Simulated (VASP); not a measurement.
A run of VASP 6.6.1 is set up as follows.

The input INCAR:

```
SYSTEM = ZrSi2
PREC     = Accurate       ! precision mode
ENCUT    = 520            ! plane-wave cutoff, eV
EDIFF    = 1E-7           ! SCF threshold, eV
ISMEAR   = 0              ! smearing method
SIGMA    = 0.05           ! smearing width, eV
LREAL    = .False.        ! projectors in reciprocal space
LASPH    = .True.         ! aspherical terms in the spheres
NELM     = 80             ! most SCF steps
ALGO     = Normal         ! electronic algorithm
ISIF     = 2              ! what is computed and relaxed
LWAVE    = .False.        ! write WAVECAR
LCHARG   = .True.         ! write CHGCAR
GGA      = RE             ! functional
LELF     = .True.         ! ELF
LVHAR    = .True.       
NBANDS   = 29             ! bands
```

KPOINTS

```
regular mesh
0
Gamma
  6 6 6
  0 0 0
```

The input POSCAR:

```
ZrSi2
1.0
    1.8454443124     -7.2700147150      0.0000000000
    1.8454443124      7.2700147150      0.0000000000
    0.0000000000      0.0000000000      3.6516281158
Zr Si
2 4
Direct
    0.6043947742      0.3956052258      0.2500000000
    0.3956052258      0.6043947742      0.7500000000
    0.9457694432      0.0542305568      0.2500000000
    0.0542305568      0.9457694432      0.7500000000
    0.2499773802      0.7500226198      0.2500000000
    0.7500226198      0.2499773802      0.7500000000
```

Potentials or basis: VASP PAW PBE potentials, release 64 (Zr_sv, Si).

Launch:

```sh
$ cat potpaw_PBE.64/Zr_sv/POTCAR potpaw_PBE.64/Si/POTCAR > POTCAR
$ mpirun -np 1 vasp_std > vasp.out
```

Task: Predict the band gap on the k mesh.

Result: Zero (bands 20 and 21 overlap by 0.86 eV).

Task: Predict the largest force.

Result: 0.017 eV/Å.

Task: Estimate the pressure.

Result: 5.2 GPa.

Forces in eV/Å, atoms in the order of the input:
```
Zr   0.000 -0.001  0.000
Zr   0.000  0.001  0.000
Si   0.000 -0.017  0.000
Si   0.000  0.017  0.000
Si   0.000  0.001  0.000
Si   0.000 -0.001  0.000
```

Caveat: the cell stands under pressure; the PAW data sets were made with another functional, which shifts forces and pressure a little.

The revPBE single point behind this (6 atoms in its input) took 2.7 min (wall time) on one MPI rank of AMD EPYC 9R45 (Zen 5). The host was shared with other jobs.
